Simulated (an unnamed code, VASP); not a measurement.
# GaAsSe3: VASP beside the unnamed code

```
Ga As Se
1.0
     1.90857    1.10191    9.20445
    -1.90857    1.10191    9.20445
     0.00000   -2.20383    9.20445
Ga As Se
1 1 3
Direct
  0.60265 0.60265 0.60265
  0.39565 0.39565 0.39565
  0.78070 0.78070 0.78070
  0.22393 0.22393 0.22393
  0.99706 0.99706 0.99706
```

Alike in both runs: functional PBE; k mesh 4 × 4 × 4; occupations gaussian, width 0.15 eV; no spin polarisation.

The unnamed code relaxed the structure, and its values are those at the end. VASP's run is a single point on that final structure, the one shown.

|  | VASP | unnamed code |
| --- | --- | --- |
| version | VASP 6.6.1 | unnamed code |
| potentials or method | VASP PAW PBE potentials, release 64 (Ga_d, As, Se) | scalar-relativistic, plane waves, PAW |
| plane-wave cutoff (eV) | 500 | 420 |
| valence electrons in the cell | 36 | 76 |

```tsv
	VASP	unnamed code	unnamed code less VASP
gap on the k mesh at the Fermi level (eV)	0.77	0.77	-0.002
least direct gap on the mesh (eV)	1.00	0.99	-0.007
pressure (GPa)	0.1	0.0	-0.10
rms of the force components (eV/Å)	0.017	0.009	-0.0084
```

VASP's potentials hold 36 valence electrons a cell and the unnamed code's 76, so a difference there can come from the potentials and not from the codes.

The k mesh is coarse, so the values compare programs but aren't converged.

Time and hardware:

- unnamed code: 74 s of wall time on 1 thread of an AMD EPYC 7571, started by `dft run input.yaml --threads 1 --pin off --max-ram 2560MiB --backend cpu --events-out ev --progress --plain --runs-dir out`.

Each time is that of a single run on a shared host, so it is rough. The unnamed code's time covers its whole relaxation, of 5 steps. The unnamed code was a development build. These times show the scale of the cost.
